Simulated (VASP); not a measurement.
# Zn3H2S3 in VASP: single point with PBEsol

Aim: the single point of Zn3H2S3 with PBEsol.

All numbers are computed with VASP 6.6.1; they aren't measurements. Logs are shortened: lines on timing, memory, paths and dates and some standing lists are left out, and cuts for length are marked.

## 1. The cell of the first run

The cell holds a wire or tube with vacuum around it, 8 atoms: a = 19.600 Å, b = 9.300 Å, c = 3.705 Å, α = 90.00°, β = 90.00°, γ = 90.00°.

## 2. Single point, PBEsol

Contents of INCAR:

```
SYSTEM = Zn3H2S3
  PREC = Accurate
  ENCUT = 400
  EDIFF = 1E-6
  ISMEAR = 0
  SIGMA = 0.05
  LREAL = .FALSE.
  LASPH = .TRUE.
  NELM = 120
  ALGO = Normal
  ISIF = 2
  LWAVE = .FALSE.
  LCHARG = .FALSE.
  GGA = PS
  NBANDS = 38
  GGA_COMPAT = .FALSE.
```

Contents of KPOINTS:

```
Automatic mesh
0
G
  1 1 14
  0 0 0
```

Contents of POSCAR:

```
Zn3H2S3
1.0
   19.6000000000      0.0000000000      0.0000000000
    0.0000000000      9.3000000000      0.0000000000
    0.0000000000      0.0000000000      3.7050430403
Zn S H
3 3 2
Direct
    0.4134960120      0.4949863737      0.0000000000
    0.5044625951      0.3469530350      0.5000000000
    0.6321389383      0.5521189383      1.0000000000
    0.3827525578      0.6282461736      0.5000000000
    0.4494603370      0.2667162905      0.0000000000
    0.5619289142      0.5506206621      0.5000000000
    0.7100289608      0.5652474221      1.0000000000
    0.3151194549      0.5951322880      0.5000000000
```

Potentials or basis: VASP PAW PBE potentials, release 64 (Zn, S, H).

Command:

```sh
$ cat potpaw_PBE.64/Zn/POTCAR potpaw_PBE.64/S/POTCAR potpaw_PBE.64/H/POTCAR > POTCAR
$ mpirun -np 1 vasp_std > vasp.out
```

OUTCAR:

```text
SYSTEM = Zn3H2S3
   PREC = Accurate
   ENCUT = 400
   EDIFF = 1E-6
   ISMEAR = 0
   LREAL = .FALSE.
   LASPH = .TRUE.
   NELM = 120
   ISIF = 2
   GGA = PS

 ion  position               nearest neighbor table
   1  0.413  0.495  0.000-   5 2.24   4 2.31   4 2.31   2 2.92   2 2.92
   2  0.504  0.347  0.500-   6 2.20   5 2.27   5 2.27   1 2.92   1 2.92
   3  0.632  0.552  0.000-   7 1.53   6 2.31   6 2.31
   4  0.383  0.628  0.500-   8 1.36   1 2.31   1 2.31
   5  0.449  0.267  0.000-   1 2.24   2 2.27   2 2.27
   6  0.562  0.551  0.500-   2 2.20   3 2.31   3 2.31
   7  0.710  0.565  0.000-   3 1.53
   8  0.315  0.595  0.500-   4 1.36

  LATTYP: Found a simple orthorhombic cell.
 ALAT       =     3.7050430403
 B/A-ratio  =     2.5100922982
 C/A-ratio  =     5.2900869941

  Lattice vectors:

 A1 = (   0.0000000000,   0.0000000000,  -3.7050430403)
 A2 = (   0.0000000000,   9.3000000000,   0.0000000000)
 A3 = (  19.6000000000,   0.0000000000,   0.0000000000)

Analysis of symmetry for initial positions (statically):
=====================================================================
 Subroutine PRICEL returns:
 Original cell was already a primitive cell.

 Routine SETGRP: Setting up the symmetry group for a
 simple orthorhombic supercell.

 Subroutine GETGRP returns: Found  2 space group operations
 (whereof  2 operations were pure point group operations)
 out of a pool of  8 trial point group operations.

The static configuration has the point symmetry C_1h.

Analysis of symmetry for dynamics (positions and initial velocities):
=====================================================================
 Subroutine PRICEL returns:
 Original cell was already a primitive cell.

 Routine SETGRP: Setting up the symmetry group for a
 simple orthorhombic supercell.

 Subroutine GETGRP returns: Found  2 space group operations
 (whereof  2 operations were pure point group operations)
 out of a pool of  8 trial point group operations.

The dynamic configuration has the point symmetry C_1h.

 Subroutine INISYM returns: Found  2 space group operations
 (whereof  2 operations are pure point group operations),
 and found     1 'primitive' translations

----------------------------------------------------------------------------------------

                                     Primitive cell

  volume of cell :     675.3552

  direct lattice vectors                    reciprocal lattice vectors
    19.600000000  0.000000000  0.000000000     0.051020408  0.000000000  0.000000000
     0.000000000  9.300000000  0.000000000     0.000000000  0.107526882  0.000000000
     0.000000000  0.000000000  3.705043040     0.000000000  0.000000000  0.269902398

  length of vectors
    19.600000000  9.300000000  3.705043040     0.051020408  0.107526882  0.269902398

  position of ions in fractional coordinates (direct lattice)
     0.413496012  0.494986374  0.000000000
     0.504462595  0.346953035  0.500000000
     0.632138938  0.552118938  0.000000000
     0.382752558  0.628246174  0.500000000
     0.449460337  0.266716290  0.000000000
     0.561928914  0.550620662  0.500000000
     0.710028961  0.565247422  0.000000000
     0.315119455  0.595132288  0.500000000

  ion indices of the primitive-cell ions
   primitive index   ion index
                 1           1
                 2           2
                 3           3
                 4           4
                 5           5
                 6           6
                 7           7
                 8           8

----------------------------------------------------------------------------------------

 KPOINTS: Automatic mesh

Automatic generation of k-mesh.
 Grid dimensions read from file:
 generate k-points for:    1    1   14

 Generating k-lattice:

  Cartesian coordinates                     Fractional coordinates (reciprocal lattice)
     0.051020408  0.000000000  0.000000000     1.000000000  0.000000000  0.000000000
     0.000000000  0.107526882  0.000000000     0.000000000  1.000000000  0.000000000
     0.000000000  0.000000000  0.019278743     0.000000000  0.000000000  0.071428571

  Length of vectors
     0.051020408  0.107526882  0.019278743

  Shift w.r.t. Gamma in fractional coordinates (k-lattice)
     0.000000000  0.000000000  0.000000000

 Subroutine IBZKPT returns following result:
 ===========================================

 Found      8 irreducible k-points:

 Following reciprocal coordinates:
            Coordinates               Weight
  0.000000  0.000000  0.000000      1.000000
  0.000000  0.000000  0.071429      2.000000
  0.000000  0.000000  0.142857      2.000000
  0.000000  0.000000  0.214286      2.000000
  0.000000  0.000000  0.285714      2.000000
  0.000000  0.000000  0.357143      2.000000
  0.000000  0.000000  0.428571      2.000000
  0.000000  0.000000  0.500000      1.000000
   k-points           NKPTS =      8   k-points in BZ     NKDIM =      8   number of bands    NBANDS=     38
   number of dos      NEDOS =    301   number of ions     NIONS =      8
   total plane-waves  NPLWV = 196608
   dimension x,y,z NGX =   128 NGY =   64 NGZ =   24
   dimension x,y,z NGXF=   256 NGYF=  128 NGZF=   48
   ions per type =               3   3   2
   NGX,Y,Z   is equivalent  to a cutoff of  10.86, 11.44, 10.77 a.u.
   NGXF,Y,Z  is equivalent  to a cutoff of  21.71, 22.88, 21.54 a.u.
 SYSTEM =  Zn3H2S3
   PREC   = accura    normal or accurate (medium, high low for compatibility)
   ISTART =      0    job   : 0-new  1-cont  2-samecut
   ICHARG =      2    charge: 1-file 2-atom 10-const
   ISPIN  =      1    spin polarized calculation?
   LNONCOLLINEAR =      F non collinear calculations
   LSORBIT =      F    spin-orbit coupling
   LASPH  =      T    aspherical Exc in radial PAW
   ENCUT  =  400.0 eV  29.40 Ry    5.42 a.u.  31.96 15.17  6.04*2*pi/ulx,y,z
   NELM   =    120;   NELMIN=  2; NELMDL= -5     # of ELM steps
   EDIFF  = 0.1E-05   stopping-criterion for ELM
   LREAL  =      F    real-space projection
   EDIFFG = 0.1E-04   stopping-criterion for IOM
   NSW    =      0    number of steps for IOM
   IBRION =     -1    ionic relax: 0-MD 1-quasi-New 2-CG
   NFREE  =      0    steps in history (QN), initial steepest desc. (CG)
   ISIF   =      2    stress and relaxation
   ISYM   =      2    0-nonsym 1-usesym 2-fastsym
   POTIM  = 0.5000    time-step for ionic-motion
   TEBEG  =    0.0;   TEEND  =   0.0 temperature during run
   PSTRESS=    0.0 pullay stress
   NELECT =      56.0000    total number of electrons
   NUPDOWN=      -1.0000    fix difference up-down
   EMIN   =  10.00;   EMAX   =-10.00  energy-range for DOS
   EFERMI =   0.00;   METHOD = LEGACY
   ISMEAR =     0;   SIGMA  =   0.05  broadening in eV -4-tet -1-fermi 0-gaus
   EFERMI_NEDOS =   21; number of points for ismear=-14 and -15
   IALGO  =     38    algorithm
   IMIX   =      4    mixing-type and parameters
     AMIX     =   0.40;   BMIX     =  1.00
     AMIX_MAG =   1.60;   BMIX_MAG =  1.00
  volume/ion in A,a.u.               =      84.42       569.69
  Fermi-wavevector in a.u.,A,eV,Ry     =   0.713883  1.349042  6.933913  0.509628
  Thomas-Fermi vector in A             =   1.801637
   LORBIT       =      0    0 simple, 1 ext, 2 COOP (PROOUT), +10 PAW based schemes
   GGA     = PS    functional components
   LHFCALC =     F    Hartree Fock is set to
   AEXX    =    0.0000 exact exchange contribution
   IVDW    =     0    specifies the selected vdW correction
   LEPSILON=     F    determine dielectric tensor
   LRPA    =     F    only Hartree local field effects (RPA)
 non-spin polarized calculation
 Gauss-broadening in eV      SIGMA  =   0.05
  energy-cutoff  :      400.00
  volume of cell :      675.36
 maximum number of plane-waves:     12332
 NGX is ok and might be reduce to   126

 number of electron      56.0000063 magnetization

 Free energy of the ion-electron system (eV)
  ---------------------------------------------------
  ext. energy  EPLUGINS =         0.00000000
  ---------------------------------------------------
  free energy    TOTEN  =       -26.34045980 eV

  energy without entropy =      -26.34045980  energy(sigma->0) =      -26.34045980

 E-fermi :  -4.0161     XC(G=0):  -2.6352

 val. band max:       -4.2508201653   @ k =   0.0000   0.0000   0.0000
 cond. band min:      -1.5450888530   @ k =   0.0000   0.0000   0.0000
 fundamental gap:      2.7057313122
 Fermi energy:        -4.0160923561

 k-point     1 :       0.0000    0.0000    0.0000
  band No.  band energies     occupation
      1     -17.9486      2.00000
      2     -16.7663      2.00000
      3     -16.0070      2.00000
      4     -11.3339      2.00000
      5     -11.3087      2.00000
      6     -11.0768      2.00000
[... 30 lines left out ...]
     37       1.4915      0.00000
     38       1.7657      0.00000

 k-point     2 :       0.0000    0.0000    0.0714
  band No.  band energies     occupation
      1     -17.9313      2.00000
      2     -16.7460      2.00000
      3     -15.9910      2.00000
      4     -11.3262      2.00000
      5     -11.3018      2.00000
      6     -11.0705      2.00000
[... 30 lines left out ...]
     37       1.5614      0.00000
     38       1.8174      0.00000

 k-point     3 :       0.0000    0.0000    0.1429
  band No.  band energies     occupation
      1     -17.8821      2.00000
      2     -16.6876      2.00000
      3     -15.9457      2.00000
      4     -11.3150      2.00000
      5     -11.2719      2.00000
      6     -11.0529      2.00000
[... 30 lines left out ...]
     37       1.7195      0.00000
     38       1.9099      0.00000

 k-point     4 :       0.0000    0.0000    0.2143
  band No.  band energies     occupation
      1     -17.8092      2.00000
      2     -16.5995      2.00000
      3     -15.8790      2.00000
      4     -11.3015      2.00000
      5     -11.2277      2.00000
      6     -11.0283      2.00000
[... 30 lines left out ...]
     37       1.8917      0.00000
     38       2.0893      0.00000

 k-point     5 :       0.0000    0.0000    0.2857
  band No.  band energies     occupation
      1     -17.7254      2.00000
      2     -16.4960      2.00000
      3     -15.8032      2.00000
      4     -11.2789      2.00000
      5     -11.1905      2.00000
      6     -11.0120      2.00000
[... 30 lines left out ...]
     37       2.2110      0.00000
     38       2.3422      0.00000

 k-point     6 :       0.0000    0.0000    0.3571
  band No.  band energies     occupation
      1     -17.6472      2.00000
      2     -16.3966      2.00000
      3     -15.7337      2.00000
      4     -11.2470      2.00000
      5     -11.1714      2.00000
      6     -11.0128      2.00000
[... 30 lines left out ...]
     37       2.4416      0.00000
     38       2.6473      0.00000

 k-point     7 :       0.0000    0.0000    0.4286
  band No.  band energies     occupation
      1     -17.5914      2.00000
      2     -16.3237      2.00000
      3     -15.6850      2.00000
      4     -11.2142      2.00000
      5     -11.1673      2.00000
      6     -11.0142      2.00000
[... 30 lines left out ...]
     37       2.4636      0.00000
     38       2.8805      0.00000

 k-point     8 :       0.0000    0.0000    0.5000
  band No.  band energies     occupation
      1     -17.5711      2.00000
      2     -16.2969      2.00000
      3     -15.6675      2.00000
      4     -11.1981      2.00000
      5     -11.1694      2.00000
      6     -11.0127      2.00000
[... 30 lines left out ...]
     37       2.5029      0.00000
     38       2.7046      0.00000

------------------------ aborting loop because EDIFF is reached ----------------------------------------

  FORCE on cell =-STRESS in cart. coord.  units (eV):
  Direction    XX          YY          ZZ          XY          YZ          ZX
  --------------------------------------------------------------------------------------
  -------------------------------------------------------------------------------------
  Total       -0.2716227     -0.1646491     -0.1522259      0.0237042      0.0000000      0.0000000
  in kB       -0.6443835     -0.3906049     -0.3611328      0.0562346      0.0000000      0.0000000
  external PRESSURE =      -0.4653737 kB  Pullay stress =       0.0000000 kB

 VOLUME and BASIS-vectors are now :
 -----------------------------------------------------------------------------
  energy-cutoff  :      400.00
  volume of cell :      675.36
      direct lattice vectors                 reciprocal lattice vectors
    19.600000000  0.000000000  0.000000000     0.051020408  0.000000000  0.000000000
     0.000000000  9.300000000  0.000000000     0.000000000  0.107526882  0.000000000
     0.000000000  0.000000000  3.705043040     0.000000000  0.000000000  0.269902398

 POSITION                                       TOTAL-FORCE (eV/Angst)
 -----------------------------------------------------------------------------------
      8.10452      4.60337      0.00000         0.002510     -0.016170      0.000000
      9.88747      3.22666      1.85252         0.000254     -0.007213      0.000000
     12.38992      5.13471      0.00000         0.021065     -0.002488      0.000000
      7.50195      5.84269      1.85252        -0.038950      0.025693      0.000000
      8.80942      2.48046      0.00000        -0.008317     -0.029692      0.000000
     11.01381      5.12077      1.85252        -0.017152      0.026007      0.000000
     13.91657      5.25680      0.00000         0.011812      0.002082      0.000000
      6.17634      5.53473      1.85252         0.028778      0.001780      0.000000
 -----------------------------------------------------------------------------------
    total drift:                                0.001318     -0.000275     -0.000002

  FREE ENERGIE OF THE ION-ELECTRON SYSTEM (eV)
  ---------------------------------------------------
  free  energy   TOTEN  =       -26.3404598049 eV

  energy  without entropy=      -26.3404598049  energy(sigma->0) =      -26.34045980
```

Wall time 3.6 min (1 thread of Intel Xeon (Emerald Rapids), shared host); peak memory 0.53 GiB.

Results:

```
Free energy            : -26.3405 eV
Largest force          : 0.047 eV/Å
Band gap on the k mesh : 2.71 eV
```

Forces on the atoms (eV/Å):
```
Zn   0.003 -0.016  0.000
Zn   0.000 -0.007  0.000
Zn   0.021 -0.002  0.000
S   -0.039  0.026  0.000
S   -0.008 -0.030  0.000
S   -0.017  0.026  0.000
H    0.012  0.002  0.000
H    0.029  0.002  0.000
```

Caveat: the PAW data sets were made with another functional, which shifts forces and pressure a little.
